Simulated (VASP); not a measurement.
# Ru64C (a cell with a defect) in VASP: a series of runs

Runs on Ru64C (a cell with a defect). Level: PBE. Tasks: single point.

All numbers are computed with VASP 6.6.1; they aren't measurements. Logs are shortened: lines on timing, memory, paths and dates and some standing lists are left out, and cuts for length are marked.

**1. The cell of the first run**

The cell holds a defect, 65 atoms: a = 12.746 Å, b = 12.746 Å, c = 10.157 Å, α = 124.60°, β = 124.60°, γ = 95.45°.

**2. Single point, PBE**

Contents of INCAR:

```
SYSTEM = Ru64C
ALGO = Normal
EDIFF = 1E-7
ENCUT = 520
GGA = PE
ISIF = 2
ISMEAR = 1
KPAR = 4
LASPH = .TRUE.
LCHARG = .FALSE.
LREAL = Auto
LWAVE = .FALSE.
NBANDS = 488
NELM = 60
PREC = Accurate
SIGMA = 0.1
```

Contents of KPOINTS:

```
k-points
0
G
  2 2 3
  0 0 0
```

Contents of POSCAR:

```
Ru64C
1.0
   -8.1680145200      4.7158052700      8.5740128100
    8.1680145200     -4.7158052700      8.5740128100
    2.7226714400      4.7158053800     -8.5740128100
Ru C
64 1
Direct
    0.2217795399      0.1329831638      0.2338942116
    0.2292518001      0.3972707304     -0.0020803325
    0.4796962686      0.1457044292     -0.0000344536
    0.4801972054      0.3966221933      0.2496709306
    0.0204513350      0.1030649693      0.2497163724
    0.0224159145      0.3540438619      0.0010409298
    0.2705628876      0.1010324512     -0.0059261406
    0.2632174088      0.3509623902      0.2343021301
    0.2294083559      0.1461718681      0.7497198564
    0.2222021078      0.3998027325      0.5003760273
    0.4802489254      0.1429534373      0.5002055789
    0.4877000018      0.3991589831      0.7660947613
    0.0220161413      0.1047615168      0.7513391229
    0.0190731795      0.3528290500      0.5001246877
    0.2708414323      0.1021815485      0.5001537682
    0.2707439183      0.3535361785      0.7507606636
    0.2296340216      0.6466575818      0.2503135324
    0.2289904682      0.8966160353      0.0004964513
    0.4803534402      0.6491067968      0.0063181082
    0.4790787528      0.8961861854      0.2498602749
    0.0212742073      0.6035323647      0.2494905944
    0.0194271694      0.8508312969     -0.0016817985
    0.2712419697      0.6044336268      0.0004351266
    0.2711702828      0.8533674075      0.2502675945
    0.2291554840      0.6452400228      0.7490666760
    0.2295254874      0.8957183104      0.5005405091
    0.4801106122      0.6479710493      0.5002853052
    0.4797763411      0.8968134944      0.7501861761
    0.0223400358      0.6044730012      0.7510213888
    0.0211466967      0.8541840039      0.5000464467
    0.2707179945      0.6072260507      0.5002815584
    0.2718579680      0.8539759920      0.7505821297
    0.7286349053      0.1457045119      0.2494457859
    0.7285313146      0.3961143515     -0.0005896483
    0.9746160177      0.1430981044     -0.0057758019
    0.9804183568      0.3966315485      0.2517131215
    0.5217783824      0.1049101955      0.2513400601
    0.5216428922      0.3528438328      0.0024972417
    0.7716567149      0.1044125545      0.0004708575
    0.7716175212      0.3536989368      0.2495317856
    0.7296590385      0.1465990472      0.7509255228
    0.7318606864      0.3972909247      0.5003007895
    0.9793305246      0.1461519713      0.5003510529
    0.9793425319      0.3964671575      0.7509248055
    0.5213272207      0.1035141815      0.7501463235
    0.5287108287      0.3503391282      0.5000256806
    0.7716617721      0.1040462934      0.5004683648
    0.7705336011      0.3535276425      0.7487351191
    0.7289477625      0.6454160849      0.2491126711
    0.7315293554      0.8993682969      0.0021923646
    0.9792811823      0.6457545880     -0.0000238498
    0.9794838459      0.8962886939      0.2499865387
    0.5215327308      0.6039731442      0.2506863283
    0.5219616513      0.8535651387     -0.0000132590
    0.7763229661      0.6070476915      0.0062217937
    0.7708149300      0.8535173888      0.2489584698
    0.7304929801      0.6470964612      0.7507259039
    0.7297633480      0.8959652845      0.5003531270
    0.9792868198      0.6461311005      0.4999743020
    0.9801177708      0.8966362585      0.7514719457
    0.5291983219      0.6172116772      0.7666164214
    0.5213990987      0.8544438568      0.4998919665
    0.7716351268      0.6040329710      0.5001234530
    0.7714723719      0.8538932344      0.7504681497
    0.3754653529      0.3750969797      0.5002689114
```

Potentials or basis: VASP PAW PBE potentials, release 64 (Ru_pv, C).

Command:

```
cat potpaw_PBE.64/Ru_pv/POTCAR potpaw_PBE.64/C/POTCAR > POTCAR
mpirun -np 8 vasp_std > vasp.out
```

OUTCAR:

```text
SYSTEM = Ru64C
   EDIFF = 1E-7
   ENCUT = 520
   GGA = PE
   ISIF = 2
   ISMEAR = 1
   LASPH = .TRUE.
   LREAL = Auto
   NELM = 60
   PREC = Accurate

 ion  position               nearest neighbor table
   1  0.222  0.133  0.234-  65 2.01  22 2.60  18 2.63  60 2.63   5 2.67   7 2.67  15 2.68  35 2.76
                            11 2.76   8 2.78  46 2.78  12 2.90  10 2.90
   2  0.229  0.397  0.998-   8 2.60  16 2.62  23 2.63  53 2.65   6 2.66  13 2.68  44 2.71  43 2.71
                            17 2.72   9 2.73  27 2.74   4 2.74
   3  0.480  0.146  1.000-  38 2.63   7 2.63  45 2.65  32 2.66  40 2.66  37 2.66  33 2.71  28 2.71
                            26 2.72  42 2.72   4 2.73   9 2.73
   4  0.480  0.397  0.250-  38 2.62  53 2.64  63 2.65   8 2.67   7 2.68  46 2.68   9 2.72   3 2.73
                            57 2.73  42 2.73  27 2.74   2 2.74
   5  0.020  0.103  0.250-  50 2.62  52 2.64  43 2.65   1 2.67  35 2.68  10 2.68  64 2.72  39 2.72
                            16 2.73  14 2.73  15 2.73  22 2.74
   6  0.022  0.354  0.001-   8 2.63  35 2.65  44 2.66   2 2.66  36 2.66  41 2.66  17 2.67  13 2.71
                            31 2.72  21 2.72  47 2.73  48 2.74
   7  0.271  0.101  0.994-   3 2.63   9 2.64  18 2.65  60 2.66   1 2.67   4 2.68  30 2.69  32 2.69
                            37 2.72  13 2.72  46 2.76   8 2.76
   8  0.263  0.351  0.234-  65 2.01   2 2.60   6 2.63  13 2.63   4 2.67  35 2.67  27 2.68   7 2.76
                            31 2.76   1 2.78  10 2.78  46 2.90  61 2.90
   9  0.229  0.146  0.750-  16 2.64   7 2.64  15 2.64  38 2.65  13 2.66  30 2.66  52 2.72  43 2.72
[... 96 lines left out ...]
                             4 2.73  42 2.73  27 2.73  50 2.74
  58  0.730  0.896  0.500-  47 2.65  62 2.66  13 2.66  53 2.66  56 2.66  64 2.66  35 2.69  19 2.69
                            60 2.72  49 2.72  41 2.73  20 2.73
  59  0.979  0.646  0.500-  63 2.65  30 2.65  40 2.66  21 2.66  32 2.66  29 2.66  49 2.72  36 2.72
                            60 2.72  18 2.73  34 2.73  25 2.73
  60  0.980  0.897  0.751-   1 2.63  64 2.66  13 2.66   7 2.66  63 2.66  30 2.66  22 2.68  18 2.71
                            35 2.72  58 2.72  59 2.72  49 2.74
  61  0.529  0.617  0.767-  65 2.01  50 2.60  54 2.63  56 2.63  57 2.67  19 2.67  27 2.68  55 2.76
                            31 2.76  12 2.78  10 2.78   8 2.90  46 2.90
  62  0.521  0.854  0.500-  27 2.64  58 2.66  20 2.66  28 2.66  41 2.66  17 2.66  24 2.71  45 2.72
                            23 2.72  53 2.73  39 2.73  64 2.73
  63  0.772  0.604  0.500-  42 2.64   4 2.65  59 2.65  57 2.65  49 2.66  60 2.66  38 2.71  22 2.71
                            53 2.72  64 2.72  40 2.73  29 2.73
  64  0.771  0.854  0.750-  35 2.64  57 2.64  50 2.64  27 2.64  60 2.66  58 2.66   5 2.72  53 2.72
                            63 2.72  22 2.73  39 2.73  62 2.73
  65  0.375  0.375  0.500-  12 2.01   8 2.01   1 2.01  61 2.01  10 2.01  46 2.01

  LATTYP: Found a face centered orthorhombic cell.
 ALAT       =    10.8906859568
 B/A-ratio  =     1.5745588192
 C/A-ratio  =     1.7320508084

  Lattice vectors:

 A1 = (  -8.1680145200,   4.7158052700,  -8.5740128100)
 A2 = (  -5.4453430800,   9.4316106500,   0.0000000000)
 A3 = (   2.7226714400,   4.7158053800,  -8.5740128100)

Analysis of symmetry for initial positions (statically):
=====================================================================
 Subroutine PRICEL returns:
 Original cell was already a primitive cell.

 Routine SETGRP: Setting up the symmetry group for a
 face centered orthorhombic supercell.

 Subroutine GETGRP returns: Found  1 space group operations
 (whereof  1 operations were pure point group operations)
 out of a pool of  8 trial point group operations.

The static configuration has the point symmetry C_1 .

Analysis of symmetry for dynamics (positions and initial velocities):
=====================================================================
 Subroutine PRICEL returns:
 Original cell was already a primitive cell.

[... 47 lines left out ...]
   PSTRESS=    0.0 pullay stress
   NELECT =     900.0000    total number of electrons
   NUPDOWN=      -1.0000    fix difference up-down
   EMIN   =  10.00;   EMAX   =-10.00  energy-range for DOS
   EFERMI =   0.00;   METHOD = LEGACY
   ISMEAR =     1;   SIGMA  =   0.10  broadening in eV -4-tet -1-fermi 0-gaus
   EFERMI_NEDOS =   21; number of points for ismear=-14 and -15
   IALGO  =     38    algorithm
   IMIX   =      4    mixing-type and parameters
     AMIX     =   0.40;   BMIX     =  1.00
     AMIX_MAG =   1.60;   BMIX_MAG =  1.00
  volume/ion in A,a.u.               =      13.55        91.43
  Fermi-wavevector in a.u.,A,eV,Ry     =   1.648974  3.116110 36.995829  2.719117
  Thomas-Fermi vector in A             =   2.738173
   LORBIT       =      0    0 simple, 1 ext, 2 COOP (PROOUT), +10 PAW based schemes
   GGA     = PE    functional components
   LHFCALC =     F    Hartree Fock is set to
   AEXX    =    0.0000 exact exchange contribution
   IVDW    =     0    specifies the selected vdW correction
   LEPSILON=     F    determine dielectric tensor
   LRPA    =     F    only Hartree local field effects (RPA)
 non-spin polarized calculation
 Methfessel and Paxton  Order N= 1 SIGMA  =   0.10
  energy-cutoff  :      520.00
  volume of cell :      880.69
 maximum number of plane-waves:     23740
 NGX is ok and might be reduce to    96

 number of electron     900.0000064 magnetization

 Free energy of the ion-electron system (eV)
  ---------------------------------------------------
  ext. energy  EPLUGINS =         0.00000000
  ---------------------------------------------------
  free energy    TOTEN  =      -598.69270698 eV

  energy without entropy =     -598.67228232  energy(sigma->0) =     -598.68589876

 E-fermi :  12.7350     XC(G=0): -14.0684

 val. band max:       12.7293732039   @ k =   0.0000   0.0000   0.0000
 cond. band min:      12.7381529379   @ k =   0.5000   0.5000   0.3333
 fundamental gap:      0.0087797340
 Fermi energy:        12.7349730077

 k-point     1 :       0.0000    0.0000    0.0000
  band No.  band energies     occupation
      1     -30.9799      2.00000
      2     -30.8878      2.00000
      3     -30.8614      2.00000
      4     -30.8532      2.00000
      5     -30.8495      2.00000
      6     -30.8068      2.00000
[... 3709 lines left out ...]
    461      13.1263     -0.00000
    462      13.1531     -0.00000
 [bands above 462 left out]

------------------------ aborting loop because EDIFF is reached ----------------------------------------

  FORCE on cell =-STRESS in cart. coord.  units (eV):
  Direction    XX          YY          ZZ          XY          YZ          ZX
  --------------------------------------------------------------------------------------
  -------------------------------------------------------------------------------------
  Total       16.2008605     13.6568240     15.6183595     -2.0859085     -0.2824161      0.1815916
  in kB       29.4729382     24.8447747     28.4132405     -3.7947276     -0.5137773      0.3303551
  external PRESSURE =      27.5769845 kB  Pullay stress =       0.0000000 kB

 VOLUME and BASIS-vectors are now :
 -----------------------------------------------------------------------------
  energy-cutoff  :      520.00
  volume of cell :      880.69
      direct lattice vectors                 reciprocal lattice vectors
    -8.168014520  4.715805270  8.574012810    -0.000000001  0.106026429  0.058315751
     8.168014520 -4.715805270  8.574012810     0.091821580  0.053013215  0.058315751
     2.722671440  4.715805380 -8.574012810     0.091821579  0.159039644  0.000000000

 POSITION                                       TOTAL-FORCE (eV/Angst)
 -----------------------------------------------------------------------------------
     -0.08847      1.52175      1.03633        -0.003461     -0.004138     -0.016229
      4.08939      3.91365     -3.18436         0.000820     -0.000068      0.001291
     -0.00547      6.29068     -3.21152        -0.004953     -0.003233     -0.001763
     -0.00287      1.57152      5.37718         0.002571      0.005121     -0.004044
      1.35468      0.78802     -1.08204        -0.000019      0.001036      0.002545
      2.71158     -1.55898      3.21885         0.001797     -0.002389     -0.002003
[... 57 lines left out ...]
      2.71649      3.15038      7.50138        -0.002231     -0.004980      0.001651
      1.35906      2.36091      2.14602        -0.005332      0.000670      0.005938
 -----------------------------------------------------------------------------------
    total drift:                                0.003140     -0.010998     -0.016803

  FREE ENERGIE OF THE ION-ELECTRON SYSTEM (eV)
  ---------------------------------------------------
  free  energy   TOTEN  =      -598.6927069810 eV

  energy  without entropy=     -598.6722823181  energy(sigma->0) =     -598.68589876
```

Wall time 74 min (8 MPI ranks of Intel Xeon Platinum 8275CL at 3.00GHz (Skylake/Cascade Lake), shared host); peak memory 1.6 GiB.

Results:

- Free energy: -598.6927 eV
- Pressure: 2.8 GPa
- Largest force: 0.025 eV/Å
- Band gap on the k mesh: zero (bands 450 and 451 overlap by 0.21 eV)

Forces in eV/Å, atoms in the order of the input:
```
Ru  -0.003 -0.004 -0.016
Ru   0.001  0.000  0.001
Ru  -0.005 -0.003 -0.002
Ru   0.003  0.005 -0.004
Ru   0.000  0.001  0.003
Ru   0.002 -0.002 -0.002
Ru   0.002  0.001  0.002
Ru  -0.002 -0.009  0.018
Ru  -0.003  0.000 -0.007
Ru   0.014 -0.006 -0.018
Ru  -0.009 -0.001 -0.008
Ru   0.003  0.017 -0.018
Ru  -0.003 -0.007 -0.002
Ru  -0.001 -0.001  0.009
Ru   0.000  0.001  0.008
Ru  -0.001 -0.004  0.003
Ru  -0.002 -0.002 -0.001
Ru  -0.006  0.000  0.004
Ru  -0.001  0.001 -0.003
Ru  -0.001  0.002  0.002
Ru   0.001  0.005  0.002
Ru  -0.008 -0.003  0.000
Ru   0.008  0.005 -0.001
Ru   0.001  0.001 -0.002
Ru   0.001 -0.001 -0.003
Ru  -0.002  0.001 -0.001
Ru   0.001 -0.001 -0.008
Ru  -0.003 -0.001  0.000
Ru   0.008 -0.004 -0.001
Ru   0.001 -0.003  0.001
Ru   0.007  0.000  0.010
Ru  -0.001 -0.002 -0.001
Ru  -0.007  0.001 -0.001
Ru  -0.001  0.001  0.002
Ru  -0.003 -0.001  0.000
Ru   0.002 -0.004 -0.002
Ru   0.001  0.003  0.000
Ru   0.001  0.004  0.008
Ru  -0.001 -0.005 -0.002
Ru   0.007 -0.001 -0.001
Ru   0.000 -0.005  0.000
Ru   0.006  0.000 -0.004
Ru  -0.001 -0.004 -0.008
Ru  -0.005  0.001  0.000
Ru   0.002  0.001  0.000
Ru  -0.011  0.006  0.018
Ru   0.000  0.001  0.000
Ru   0.000  0.002  0.001
Ru   0.003  0.005 -0.002
Ru   0.002  0.000  0.003
Ru  -0.001  0.004  0.003
Ru   0.001  0.004 -0.006
Ru   0.005  0.000  0.004
Ru   0.004 -0.002 -0.003
Ru   0.003  0.000  0.002
Ru   0.002  0.001 -0.002
Ru   0.000  0.000 -0.002
Ru   0.000  0.005 -0.001
Ru  -0.001 -0.001 -0.004
Ru  -0.001  0.000  0.001
Ru   0.000  0.000  0.018
Ru  -0.001 -0.001 -0.001
Ru  -0.002  0.002  0.006
Ru  -0.002 -0.005  0.002
C   -0.005  0.001  0.006
```

Stress tensor (GPa, compression positive):
```
 2.95 -0.38  0.03
-0.38  2.48 -0.05
 0.03 -0.05  2.84
```

Levels at points of the mesh, in eV from the Fermi level:
| k point | band 446 | band 447 | band 448 | band 449 | band 450 | band 451 | band 452 | band 453 | band 454 | band 455 |
| --- | --- | --- | --- | --- | --- | --- | --- | --- | --- | --- |
| (0.00, 0.00, 0.00) | -0.19 | -0.16 | -0.14 | -0.12 | -0.10 | -0.09 | -0.05 | -0.05 | -0.04 | -0.03 |
| (0.50, 0.00, 0.00) | -0.24 | -0.20 | -0.18 | -0.06 | -0.02 | 0.04 | 0.05 | 0.09 | 0.11 | 0.27 |
| (0.00, 0.50, 0.00) | -0.22 | -0.20 | -0.18 | -0.16 | -0.01 | 0.01 | 0.04 | 0.10 | 0.12 | 0.29 |
| (0.50, 0.50, 0.00) | -0.36 | -0.35 | -0.30 | -0.28 | -0.25 | 0.05 | 0.12 | 0.22 | 0.25 | 0.32 |

Caveat: the k points lie up to 0.38 Å⁻¹ apart.

(Continued in part 2 of 2.)
